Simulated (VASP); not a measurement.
# Bi (Pm-3m) in VASP: single point with LDA

Aim: the single point of Bi with LDA.

Program: VASP 6.6.1. These are calculated values, not measurements. Logs are shortened: lines on timing, memory, paths and dates and some standing lists are left out, and cuts for length are marked.

## (1) The cell of the first run

The structure is cubic, space group Pm-3m (No. 221). The conventional cell has a = 4.428 Å, b = 4.428 Å, c = 4.428 Å, α = 90.00°, β = 90.00°, γ = 90.00°. Within 5.8 Å of Bi (site symmetry m-3m) lie 6 Bi at 4.43 Å.

## (2) Single point, LDA

INCAR

```
PREC     = Accurate       # precision mode
ENCUT    = 500            # plane-wave cutoff, eV
EDIFF    = 1E-6           # SCF threshold, eV
ISMEAR   = -1             # smearing method
SIGMA    = 0.15           # smearing width, eV
LREAL    = F              # projectors in reciprocal space
LASPH    = T              # aspherical terms in the spheres
NELM     = 120            # most SCF steps
ALGO     = Normal         # electronic algorithm
ISIF     = 2              # what is computed and relaxed
LWAVE    = F              # write WAVECAR
LCHARG   = F              # write CHGCAR
GGA      = CA             # functional
NBANDS   = 14             # bands
GGA_COMPAT= F
```

KPOINTS

```
regular mesh
0
Gamma
  5 5 5
```

POSCAR

```
Bi
1.0
    4.4281130000      0.0000000000      0.0000000000
    0.0000000000      4.4281130000      0.0000000000
    0.0000000000      0.0000000000      4.4281130000
Bi
1
Direct
    0.0000000000      0.0000000000      0.0000000000
```

Potentials or basis: VASP PAW LDA potentials, release 64 (Bi_d).

The run is started by

```
$ cat potpaw_LDA.64/Bi_d/POTCAR > POTCAR
$ mpirun -np 1 vasp_std > vasp.out
```

OUTCAR:

```text
PREC = Accurate
   ENCUT = 500
   EDIFF = 1E-6
   ISMEAR = -1
   LREAL = F
   LASPH = T
   NELM = 120
   ISIF = 2
   GGA = CA

 ion  position               nearest neighbor table
   1  0.000  0.000  0.000-

  LATTYP: Found a simple cubic cell.
 ALAT       =     4.4281130000

  Lattice vectors:

 A1 = (   4.4281130000,   0.0000000000,   0.0000000000)
 A2 = (   0.0000000000,   4.4281130000,   0.0000000000)
 A3 = (   0.0000000000,   0.0000000000,   4.4281130000)

Analysis of symmetry for initial positions (statically):
=====================================================================
 Subroutine PRICEL returns:
 Original cell was already a primitive cell.

 Routine SETGRP: Setting up the symmetry group for a
 simple cubic supercell.

 Subroutine GETGRP returns: Found 48 space group operations
 (whereof 48 operations were pure point group operations)
 out of a pool of 48 trial point group operations.

The static configuration has the point symmetry O_h .

Analysis of symmetry for dynamics (positions and initial velocities):
=====================================================================
 Subroutine PRICEL returns:
 Original cell was already a primitive cell.

 Routine SETGRP: Setting up the symmetry group for a
 simple cubic supercell.

 Subroutine GETGRP returns: Found 48 space group operations
 (whereof 48 operations were pure point group operations)
 out of a pool of 48 trial point group operations.

The dynamic configuration has the point symmetry O_h .

 Subroutine INISYM returns: Found 48 space group operations
 (whereof 48 operations are pure point group operations),
 and found     1 'primitive' translations

----------------------------------------------------------------------------------------

                                     Primitive cell

  volume of cell :      86.8273

  direct lattice vectors                    reciprocal lattice vectors
     4.428113000  0.000000000  0.000000000     0.225829829  0.000000000  0.000000000
     0.000000000  4.428113000  0.000000000     0.000000000  0.225829829  0.000000000
     0.000000000  0.000000000  4.428113000     0.000000000  0.000000000  0.225829829

  length of vectors
     4.428113000  4.428113000  4.428113000     0.225829829  0.225829829  0.225829829

  position of ions in fractional coordinates (direct lattice)
     0.000000000  0.000000000  0.000000000

  ion indices of the primitive-cell ions
   primitive index   ion index
                 1           1

----------------------------------------------------------------------------------------

 KPOINTS: regular mesh

Automatic generation of k-mesh.
 Grid dimensions read from file:
 generate k-points for:    5    5    5

 Generating k-lattice:

  Cartesian coordinates                     Fractional coordinates (reciprocal lattice)
     0.045165966  0.000000000  0.000000000     0.200000000  0.000000000  0.000000000
     0.000000000  0.045165966  0.000000000     0.000000000  0.200000000  0.000000000
     0.000000000  0.000000000  0.045165966     0.000000000  0.000000000  0.200000000

  Length of vectors
     0.045165966  0.045165966  0.045165966

  Shift w.r.t. Gamma in fractional coordinates (k-lattice)
     0.000000000  0.000000000  0.000000000

 Subroutine IBZKPT returns following result:
 ===========================================

 Found     10 irreducible k-points:

 Following reciprocal coordinates:
            Coordinates               Weight
  0.000000  0.000000  0.000000      1.000000
  0.200000  0.000000  0.000000      6.000000
  0.400000  0.000000  0.000000      6.000000
  0.200000  0.200000  0.000000     12.000000
  0.400000  0.200000  0.000000     24.000000
  0.400000  0.400000  0.000000     12.000000
  0.200000  0.200000  0.200000      8.000000
  0.400000  0.200000  0.200000     24.000000
  0.400000  0.400000  0.200000     24.000000
  0.400000  0.400000  0.400000      8.000000
   k-points           NKPTS =     10   k-points in BZ     NKDIM =     10   number of bands    NBANDS=     14
   number of dos      NEDOS =    301   number of ions     NIONS =      1
   total plane-waves  NPLWV =  32768
   dimension x,y,z NGX =    32 NGY =   32 NGZ =   32
   dimension x,y,z NGXF=    64 NGYF=   64 NGZF=   64
   ions per type =               1
   NGX,Y,Z   is equivalent  to a cutoff of  12.01, 12.01, 12.01 a.u.
   NGXF,Y,Z  is equivalent  to a cutoff of  24.03, 24.03, 24.03 a.u.
 SYSTEM =  unknown system
   PREC   = accura    normal or accurate (medium, high low for compatibility)
   ISTART =      0    job   : 0-new  1-cont  2-samecut
   ICHARG =      2    charge: 1-file 2-atom 10-const
   ISPIN  =      1    spin polarized calculation?
   LNONCOLLINEAR =      F non collinear calculations
   LSORBIT =      F    spin-orbit coupling
   LASPH  =      T    aspherical Exc in radial PAW
   ENCUT  =  500.0 eV  36.75 Ry    6.06 a.u.   8.07  8.07  8.07*2*pi/ulx,y,z
   NELM   =    120;   NELMIN=  2; NELMDL= -5     # of ELM steps
   EDIFF  = 0.1E-05   stopping-criterion for ELM
   LREAL  =      F    real-space projection
   EDIFFG = 0.1E-04   stopping-criterion for IOM
   NSW    =      0    number of steps for IOM
   IBRION =     -1    ionic relax: 0-MD 1-quasi-New 2-CG
   NFREE  =      0    steps in history (QN), initial steepest desc. (CG)
   ISIF   =      2    stress and relaxation
   ISYM   =      2    0-nonsym 1-usesym 2-fastsym
   POTIM  = 0.5000    time-step for ionic-motion
   TEBEG  =    0.0;   TEEND  =   0.0 temperature during run
   PSTRESS=    0.0 pullay stress
   NELECT =      15.0000    total number of electrons
   NUPDOWN=      -1.0000    fix difference up-down
   EMIN   =  10.00;   EMAX   =-10.00  energy-range for DOS
   EFERMI =   0.00;   METHOD = LEGACY
   ISMEAR =    -1;   SIGMA  =   0.15  broadening in eV -4-tet -1-fermi 0-gaus
   EFERMI_NEDOS =   21; number of points for ismear=-14 and -15
   IALGO  =     38    algorithm
   IMIX   =      4    mixing-type and parameters
     AMIX     =   0.40;   BMIX     =  1.00
     AMIX_MAG =   1.60;   BMIX_MAG =  1.00
  volume/ion in A,a.u.               =      86.83       585.94
  Fermi-wavevector in a.u.,A,eV,Ry     =   0.911773  1.723000 11.310922  0.831329
  Thomas-Fermi vector in A             =   2.036091
   LORBIT       =      0    0 simple, 1 ext, 2 COOP (PROOUT), +10 PAW based schemes
   GGA     = CA    functional components
   LHFCALC =     F    Hartree Fock is set to
   AEXX    =    0.0000 exact exchange contribution
   IVDW    =     0    specifies the selected vdW correction
   LEPSILON=     F    determine dielectric tensor
   LRPA    =     F    only Hartree local field effects (RPA)
 non-spin polarized calculation
  energy-cutoff  :      500.00
  volume of cell :       86.83
 maximum number of plane-waves:      2230
   NGX = 17   NGY = 17   NGZ = 17

 number of electron      14.9999994 magnetization

 Free energy of the ion-electron system (eV)
  ---------------------------------------------------
  ext. energy  EPLUGINS =         0.00000000
  ---------------------------------------------------
  free energy    TOTEN  =        -2.20440831 eV

  energy without entropy =       -2.04283509  energy(sigma->0) =       -2.12362170

 E-fermi :  -0.5753     XC(G=0):  -6.3370

 val. band max:       -0.7342476402   @ k =   0.2000   0.2000   0.2000
 cond. band min:      -0.5001027393   @ k =   0.2000   0.2000   0.0000
 fundamental gap:      0.2341449009
 Fermi energy:        -0.5752681167

 k-point     1 :       0.0000    0.0000    0.0000
  band No.  band energies     occupation
      1     -23.3240      2.00000
      2     -23.3240      2.00000
      3     -23.3179      2.00000
      4     -23.3179      2.00000
      5     -23.3179      2.00000
      6     -10.9282      2.00000
      7       0.3569      0.00399
      8       0.3569      0.00399
      9       0.3569      0.00399
     10       2.5782      0.00000
     11       5.5244      0.00000
     12       5.5244      0.00000
     13      10.7991      0.00000
     14      10.7991      0.00000

 k-point     2 :       0.2000    0.0000    0.0000
  band No.  band energies     occupation
      1     -23.3239      2.00000
      2     -23.3206      2.00000
      3     -23.3186      2.00000
      4     -23.3186      2.00000
      5     -23.3178      2.00000
      6     -10.8570      2.00000
      7      -0.7908      1.61593
      8       0.4636      0.00196
      9       0.4636      0.00196
     10       3.3801      0.00000
     11       5.7598      0.00000
     12       6.6732      0.00000
     13       9.2489      0.00000
     14       9.3760      0.00000

 k-point     3 :       0.4000    0.0000    0.0000
  band No.  band energies     occupation
      1     -23.3238      2.00000
      2     -23.3199      2.00000
      3     -23.3199      2.00000
      4     -23.3177      2.00000
      5     -23.3152      2.00000
      6     -10.7344      2.00000
      7      -1.9082      1.99972
      8       0.6517      0.00056
      9       0.6517      0.00056
     10       4.2803      0.00000
     11       6.3303      0.00000
     12       6.5909      0.00000
     13       8.1384      0.00000
     14       8.1384      0.00000
[... 86 lines left out ...]
 k-point     9 :       0.4000    0.4000    0.2000
  band No.  band energies     occupation
      1     -23.3220      2.00000
      2     -23.3206      2.00000
      3     -23.3206      2.00000
      4     -23.3160      2.00000
      5     -23.3106      2.00000
      6     -10.4858      2.00000
      7      -1.3513      1.98873
      8      -1.2863      1.98267
      9      -0.0101      0.04516
     10       4.0851      0.00000
     11       6.1299      0.00000
     12       6.3795      0.00000
     13       8.0355      0.00000
     14       9.0422      0.00000

 k-point    10 :       0.4000    0.4000    0.4000
  band No.  band energies     occupation
      1     -23.3219      2.00000
      2     -23.3219      2.00000
      3     -23.3219      2.00000
      4     -23.3105      2.00000
      5     -23.3105      2.00000
      6     -10.3750      2.00000
      7      -1.1099      1.94494
      8      -1.0332      1.90982
      9      -1.0332      1.90982
     10       4.5338      0.00000
     11       5.0051      0.00000
     12       5.0051      0.00000
     13       7.2328      0.00000
     14      11.2187      0.00000

------------------------ aborting loop because EDIFF is reached ----------------------------------------

  FORCE on cell =-STRESS in cart. coord.  units (eV):
  Direction    XX          YY          ZZ          XY          YZ          ZX
  --------------------------------------------------------------------------------------
  -------------------------------------------------------------------------------------
  Total       -2.6758333     -2.6758333     -2.6758333     -0.0000000      0.0000000     -0.0000000
  in kB      -49.3757320    -49.3757320    -49.3757320     -0.0000000      0.0000000     -0.0000000
  external PRESSURE =     -49.3757320 kB  Pullay stress =       0.0000000 kB

 VOLUME and BASIS-vectors are now :
 -----------------------------------------------------------------------------
  energy-cutoff  :      500.00
  volume of cell :       86.83
      direct lattice vectors                 reciprocal lattice vectors
     4.428113000  0.000000000  0.000000000     0.225829829  0.000000000  0.000000000
     0.000000000  4.428113000  0.000000000     0.000000000  0.225829829  0.000000000
     0.000000000  0.000000000  4.428113000     0.000000000  0.000000000  0.225829829

 POSITION                                       TOTAL-FORCE (eV/Angst)
 -----------------------------------------------------------------------------------
      0.00000      0.00000      0.00000         0.000000      0.000000      0.000000
 -----------------------------------------------------------------------------------
    total drift:                               -0.000000     -0.000000      0.000000

  FREE ENERGIE OF THE ION-ELECTRON SYSTEM (eV)
  ---------------------------------------------------
  free  energy   TOTEN  =        -2.2044083115 eV

  energy  without entropy=       -2.0428350851  energy(sigma->0) =       -2.12362170
```

It took 4 s on 1 thread of Intel Xeon 6975P-C (Granite Rapids), shared host; peak memory 0.15 GiB.

Results:

```yaml
Free_energy: -2.2044 eV
Pressure: -4.9 GPa
```

Levels at points of the mesh, in eV from the Fermi level:
```
           k point  band 4  band 5  band 6  band 7  band 8  band 9  band 10  band 11
(0.00, 0.00, 0.00)  -22.74  -22.74  -10.35    0.93    0.93    0.93     3.15     6.10
```

Caveat: spin-orbit coupling is left out, which moves the levels of the heavy elements.
